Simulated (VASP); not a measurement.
# Rb (Im-3m) in VASP: notebook

Rb is run at these levels: PBE; tasks: single point.

Everything below comes from runs of VASP 6.6.1. Logs are shortened: lines on timing, memory, paths and dates and some standing lists are left out, and cuts for length are marked.

## Step 1: The cell of the first run

The structure is cubic, space group Im-3m (No. 229). Conventional cell: a = 5.605 Å, b = 5.605 Å, c = 5.605 Å, α = 90.00°, β = 90.00°, γ = 90.00°.

## Step 2: Single point, PBE

The input, INCAR:

```
ALGO = Normal
EDIFF = 1E-6
ENCUT = 500
GGA = PE
GGA_COMPAT = False
ISIF = 2
ISMEAR = 0
LASPH = True
LCHARG = False
LREAL = False
LWAVE = False
NBANDS = 10
NELM = 120
PREC = Accurate
SIGMA = 0.1
```

The input, KPOINTS:

```
k-points
0
Gamma
  18 18 18
```

The input, POSCAR:

```
Rb
1.0
   -2.8025000000      2.8025000000      2.8025000000
    2.8025000000     -2.8025000000      2.8025000000
    2.8025000000      2.8025000000     -2.8025000000
Rb
1
Direct
    0.0000000000      0.0000000000      0.0000000000
```

Potentials or basis: VASP PAW PBE potentials, release 64 (Rb_sv).

Run with:

```bash
> cat potpaw_PBE.64/Rb_sv/POTCAR > POTCAR
> mpirun -np 1 vasp_std > vasp.out
```

OUTCAR:

```text
EDIFF = 1E-6
   ENCUT = 500
   GGA = PE
   ISIF = 2
   ISMEAR = 0
   LASPH = True
   LREAL = False
   NELM = 120
   PREC = Accurate

 ion  position               nearest neighbor table
   1  0.000  0.000  0.000-

  LATTYP: Found a body centered cubic cell.
 ALAT       =     5.6050000000

  Lattice vectors:

 A1 = (  -2.8025000000,   2.8025000000,   2.8025000000)
 A2 = (   2.8025000000,  -2.8025000000,   2.8025000000)
 A3 = (   2.8025000000,   2.8025000000,  -2.8025000000)

Analysis of symmetry for initial positions (statically):
=====================================================================
 Subroutine PRICEL returns:
 Original cell was already a primitive cell.

 Routine SETGRP: Setting up the symmetry group for a
 body centered cubic supercell.

 Subroutine GETGRP returns: Found 48 space group operations
 (whereof 48 operations were pure point group operations)
 out of a pool of 48 trial point group operations.

The static configuration has the point symmetry O_h .

Analysis of symmetry for dynamics (positions and initial velocities):
=====================================================================
 Subroutine PRICEL returns:
 Original cell was already a primitive cell.

 Routine SETGRP: Setting up the symmetry group for a
 body centered cubic supercell.

 Subroutine GETGRP returns: Found 48 space group operations
 (whereof 48 operations were pure point group operations)
 out of a pool of 48 trial point group operations.

The dynamic configuration has the point symmetry O_h .

 Subroutine INISYM returns: Found 48 space group operations
 (whereof 48 operations are pure point group operations),
 and found     1 'primitive' translations

----------------------------------------------------------------------------------------

                                     Primitive cell

  volume of cell :      88.0434

  direct lattice vectors                    reciprocal lattice vectors
    -2.802500000  2.802500000  2.802500000     0.000000000  0.178412132  0.178412132
     2.802500000 -2.802500000  2.802500000     0.178412132  0.000000000  0.178412132
     2.802500000  2.802500000 -2.802500000     0.178412132  0.178412132  0.000000000

  length of vectors
     4.854072388  4.854072388  4.854072388     0.252312857  0.252312857  0.252312857

  position of ions in fractional coordinates (direct lattice)
[... 79 lines left out ...]
   EDIFFG = 0.1E-04   stopping-criterion for IOM
   NSW    =      0    number of steps for IOM
   IBRION =     -1    ionic relax: 0-MD 1-quasi-New 2-CG
   NFREE  =      0    steps in history (QN), initial steepest desc. (CG)
   ISIF   =      2    stress and relaxation
   ISYM   =      2    0-nonsym 1-usesym 2-fastsym
   POTIM  = 0.5000    time-step for ionic-motion
   TEBEG  =    0.0;   TEEND  =   0.0 temperature during run
   PSTRESS=    0.0 pullay stress
   NELECT =       9.0000    total number of electrons
   NUPDOWN=      -1.0000    fix difference up-down
   EMIN   =  10.00;   EMAX   =-10.00  energy-range for DOS
   EFERMI =   0.00;   METHOD = LEGACY
   ISMEAR =     0;   SIGMA  =   0.10  broadening in eV -4-tet -1-fermi 0-gaus
   EFERMI_NEDOS =   21; number of points for ismear=-14 and -15
   IALGO  =     38    algorithm
   IMIX   =      4    mixing-type and parameters
     AMIX     =   0.40;   BMIX     =  1.00
     AMIX_MAG =   1.60;   BMIX_MAG =  1.00
  volume/ion in A,a.u.               =      88.04       594.15
  Fermi-wavevector in a.u.,A,eV,Ry     =   0.765462  1.446513  7.972081  0.585931
  Thomas-Fermi vector in A             =   1.865587
   LORBIT       =      0    0 simple, 1 ext, 2 COOP (PROOUT), +10 PAW based schemes
   GGA     = PE    functional components
   LHFCALC =     F    Hartree Fock is set to
   AEXX    =    0.0000 exact exchange contribution
   IVDW    =     0    specifies the selected vdW correction
   LEPSILON=     F    determine dielectric tensor
   LRPA    =     F    only Hartree local field effects (RPA)
 non-spin polarized calculation
 Gauss-broadening in eV      SIGMA  =   0.10
  energy-cutoff  :      500.00
  volume of cell :       88.04
 maximum number of plane-waves:      2265
   NGX = 17   NGY = 17   NGZ = 17

 number of electron       9.0000000 magnetization

 Free energy of the ion-electron system (eV)
  ---------------------------------------------------
  ext. energy  EPLUGINS =         0.00000000
  ---------------------------------------------------
  free energy    TOTEN  =        -0.93753589 eV

  energy without entropy =       -0.93307027  energy(sigma->0) =       -0.93530308

 E-fermi :   0.0921     XC(G=0):  -5.5465

 val. band max:        0.0828691149   @ k =   0.4444   0.0000   0.0000
 cond. band min:       0.1088829053   @ k =  -0.3889   0.4444   0.1111
 fundamental gap:      0.0260137904
 Fermi energy:         0.0920940182

 k-point     1 :       0.0000    0.0000    0.0000
  band No.  band energies     occupation
      1     -28.7991      2.00000
      2     -12.8378      2.00000
      3     -12.8378      2.00000
      4     -12.8378      2.00000
      5      -1.9289      2.00000
      6       3.7969      0.00000
      7       3.7969      0.00000
      8       3.7969      0.00000
      9       4.7528      0.00000
     10       4.7528      0.00000
[... 287 lines left out ...]
 k-point    24 :       0.3889    0.1111   -0.0000
  band No.  band energies     occupation
      1     -28.7941      2.00000
      2     -12.9381      2.00000
      3     -12.8759      2.00000
      4     -12.8426      2.00000
      5       0.1867      0.18097
      6       1.1704      0.00000
      7       2.5418      0.00000
      8       4.2259      0.00000
      9       5.1948      0.00000
     10       5.5267      0.00000

 [... further k-points ...]

------------------------ aborting loop because EDIFF is reached ----------------------------------------

  FORCE on cell =-STRESS in cart. coord.  units (eV):
  Direction    XX          YY          ZZ          XY          YZ          ZX
  --------------------------------------------------------------------------------------
  -------------------------------------------------------------------------------------
  Total        0.0544529      0.0544529      0.0544529     -0.0000000      0.0000000      0.0000000
  in kB        0.9909117      0.9909117      0.9909117     -0.0000000      0.0000000      0.0000000
  external PRESSURE =       0.9909117 kB  Pullay stress =       0.0000000 kB

 VOLUME and BASIS-vectors are now :
 -----------------------------------------------------------------------------
  energy-cutoff  :      500.00
  volume of cell :       88.04
      direct lattice vectors                 reciprocal lattice vectors
    -2.802500000  2.802500000  2.802500000     0.000000000  0.178412132  0.178412132
     2.802500000 -2.802500000  2.802500000     0.178412132  0.000000000  0.178412132
     2.802500000  2.802500000 -2.802500000     0.178412132  0.178412132  0.000000000

 POSITION                                       TOTAL-FORCE (eV/Angst)
 -----------------------------------------------------------------------------------
      0.00000      0.00000      0.00000         0.000000      0.000000     -0.000000
 -----------------------------------------------------------------------------------
    total drift:                               -0.000000      0.000000      0.000000

  FREE ENERGIE OF THE ION-ELECTRON SYSTEM (eV)
  ---------------------------------------------------
  free  energy   TOTEN  =        -0.9375358855 eV

  energy  without entropy=       -0.9330702667  energy(sigma->0) =       -0.93530308
```

OSZICAR:

```text
N       E                     dE             d eps       ncg     rms          rms(c)
DAV:   1     0.414948691659E+02    0.41495E+02   -0.32635E+03  3900   0.639E+02
DAV:   2     0.174889747615E+01   -0.39746E+02   -0.38938E+02  4304   0.123E+02
DAV:   3    -0.821236469189E+00   -0.25701E+01   -0.25621E+01  5174   0.319E+01
DAV:   4    -0.934113111304E+00   -0.11288E+00   -0.11261E+00  5532   0.571E+00
DAV:   5    -0.936164754825E+00   -0.20516E-02   -0.20513E-02  5250   0.677E-01    0.128E+00
DAV:   6    -0.936578601742E+00   -0.41385E-03   -0.20342E-03  5372   0.256E-01    0.771E-01
DAV:   7    -0.937415491034E+00   -0.83689E-03   -0.32558E-03  4624   0.324E-01    0.481E-02
DAV:   8    -0.937523839043E+00   -0.10835E-03   -0.12127E-04  4540   0.859E-02    0.189E-02
DAV:   9    -0.937536164764E+00   -0.12326E-04   -0.12730E-05  5154   0.273E-02    0.507E-03
DAV:  10    -0.937535885525E+00    0.27924E-06   -0.37600E-06  5116   0.108E-02
   1 F= -.93753589E+00 E0= -.93530308E+00  d E =-.446562E-02
```

stdout:

```text
POSCAR found type information on POSCAR Rb
 POSCAR found :  1 types and       1 ions
 scaLAPACK will be used
 LDA part: xc-table for (Slater+PW92), standard interpolation
 POSCAR, INCAR and KPOINTS ok, starting setup
 FFT: planning ... GRIDC
 FFT: planning ... GRID_SOFT
 FFT: planning ... GRID
 WAVECAR not read
 entering main loop
```

Wall time 62 s (1 thread of Intel Xeon 8481C, shared host); peak memory 0.3 GiB.

What came out:

```
Free energy            : -0.9375 eV
Pressure               : 0.1 GPa
Band gap on the k mesh : zero (an odd number of electrons rules out a gap without spin polarisation)
```

## Step 3: Single point, PBE

The input, INCAR:

```
SYSTEM = Rb
  ALGO = Normal
  EDIFF = 1E-6
  ENCUT = 500
  GGA = PE
  GGA_COMPAT = .FALSE.
  ISIF = 2
  ISMEAR = 0
  LASPH = .TRUE.
  LCHARG = .FALSE.
  LREAL = .FALSE.
  LWAVE = .FALSE.
  NBANDS = 10
  NELM = 120
  PREC = Accurate
  SIGMA = 0.1
```

The input, KPOINTS:

```
k-points
0
G
  14 14 14
  0 0 0
```

POSCAR is that of step 2.

Potentials or basis: VASP PAW PBE potentials, release 64 (Rb_sv).

Run with:

```bash
> cat potpaw_PBE.64/Rb_sv/POTCAR > POTCAR
> mpirun -np 1 vasp_std > vasp.out
```

Run time: 37 s. Hardware: 1 thread of Intel Xeon 8481C, shared host; peak memory 0.24 GiB.

Results (log left out):

| Property | Result |
| --- | --- |
| Free energy | -0.9374 eV |
| Pressure | 0.1 GPa |
| Band gap on the k mesh | zero (an odd number of electrons rules out a gap without spin polarisation) |

Levels at points of the mesh, in eV from the Fermi level:
```csv
k point,band 1,band 2,band 3,band 4,band 5,band 6,band 7,band 8
"(0.00, 0.00, 0.00)",-28.88,-12.92,-12.92,-12.92,-2.01,3.71,3.71,3.71
"(0.50, 0.00, 0.00)",-28.88,-13.03,-12.96,-12.92,0.24,0.81,2.60,4.33
"(0.50, 0.50, 0.50)",-28.87,-13.00,-13.00,-13.00,1.24,1.24,3.34,3.34
```

The gap in the log of VASP goes by the Fermi energy; the results here count the filled bands.